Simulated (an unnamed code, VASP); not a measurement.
**One calculation of NaLu, two programs**

```
Na Lu
1.0
     3.58407    0.00000    0.00000
     0.00000    3.58407    0.00000
     0.00000    0.00000    3.58407
Na Lu
1 1
Direct
  0.00000 0.00000 0.00000
  0.50000 0.50000 0.50000
```

Change from the starting cell: species swapped into the SrTl type (Pm-3m, No. 221).

Alike in both runs: task relaxation of cell and atoms; functional PBE; k mesh 6 × 6 × 6; occupations gaussian, width 0.1 eV; no spin polarisation.

|  | VASP | unnamed code |
| --- | --- | --- |
| version | VASP 6.6.1 | unnamed code |
| potentials or method | VASP PAW PBE potentials, release 64 (Na_pv, Lu) | scalar-relativistic, plane waves, PAW |
| plane-wave cutoff (eV) | 600 | 420 |
| valence electrons in the cell | 32 | 34 |

```csv
,VASP,unnamed code,unnamed code less VASP
"gap on the k mesh at the Fermi level, each at its own relaxed structure (eV)",none,none,-
relaxed volume (Å³/atom),30.61,30.25,-0.359
relaxed length of the cell vector where the two differ most in proportion (Å),3.941,3.926,-0.0155
```

A gap of «none» marks a metal or a gap that the smearing closes. VASP's potentials hold 32 valence electrons a cell and the unnamed code's 34, so a difference there can come from the potentials and not from the codes.

Neither program's run includes spin-orbit coupling. Noted on VASP's run: the volume moved by over 15 %.

How long it took:

|  | VASP | unnamed code |
| --- | --- | --- |
| wall time | not given | 12 s |
| run on | 1 core | 1 thread |
| processor | Intel Xeon Platinum 8259CL (Skylake/Cascade Lake) | AMD EPYC 7R43 (Zen 3) |
| launch command | `mpirun -np 1 vasp_std > vasp.out` | `dft run input.yaml --threads 1 --pin off --max-ram 2048MiB --backend cpu --events-out ev --progress --plain --runs-dir out` |

Each run was timed once on a host shared with other jobs, which can slow it. The unnamed code's time covers its whole relaxation, of 5 steps. The unnamed code was a development build. These times show the scale of the cost.
